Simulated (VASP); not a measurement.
Set up this calculation in VASP 6.6.1, as the native input.

```yaml
Task: single point
Functional: PBE
Potentials_or_basis: VASP PAW PBE potentials, release 64 (Ge_d, Ga_d)
Cutoff: 500 eV
k_mesh: 7 × 7 × 7
Occupations: fermi-dirac, width 0.02 eV
Spin: no spin polarisation
Dipole_correction: no
Further_INCAR_settings: ALGO = Normal; EDIFF = 1e-06; NBANDS = 36
```

The structure of GaGe3 lies in POSCAR:

```
GaGe3
1.0
    0.0000000000      3.3871670000      3.3871670000
    3.3871670000      0.0000000000      3.3871670000
    3.3871670000      3.3871670000      0.0000000000
Ge Ga
3 1
Direct
    0.5000000000      0.5000000000      0.5000000000
    0.7500000000      0.7500000000      0.7500000000
    0.2500000000      0.2500000000      0.2500000000
    0.0000000000      0.0000000000      0.0000000000
```

These files were run (other wordings do the same):

INCAR

```
SYSTEM = GaGe3
PREC = Accurate
ENCUT = 500
EDIFF = 1E-6
ISMEAR = -1
SIGMA = 0.02
LREAL = .False.
LASPH = .True.
NELM = 120
ALGO = Normal
ISIF = 2
LWAVE = .False.
LCHARG = .True.
GGA = PE
LELF = .True.
LVHAR = .True.
NBANDS = 36
GGA_COMPAT = .False.
```

KPOINTS

```
regular mesh
0
Gamma
  7 7 7
  0 0 0
```

Potentials or basis: VASP PAW PBE potentials, release 64 (Ge_d, Ga_d).

Launch:

```bash
$ cat potpaw_PBE.64/Ge_d/POTCAR potpaw_PBE.64/Ga_d/POTCAR > POTCAR
$ mpirun -np 1 vasp_std > vasp.out
```

It gave:

```json
{
  "Pressure": "-0.6 GPa",
  "Band gap on the k mesh": "zero (an odd number of electrons rules out a gap without spin polarisation)"
}
```

Caveat: an odd number of electrons without spin polarisation forces a metal; a magnetic or distorted state may lie lower.

It took 49 s on 1 thread of Intel Xeon 8481C (shared host), peak memory 0.23 GiB.
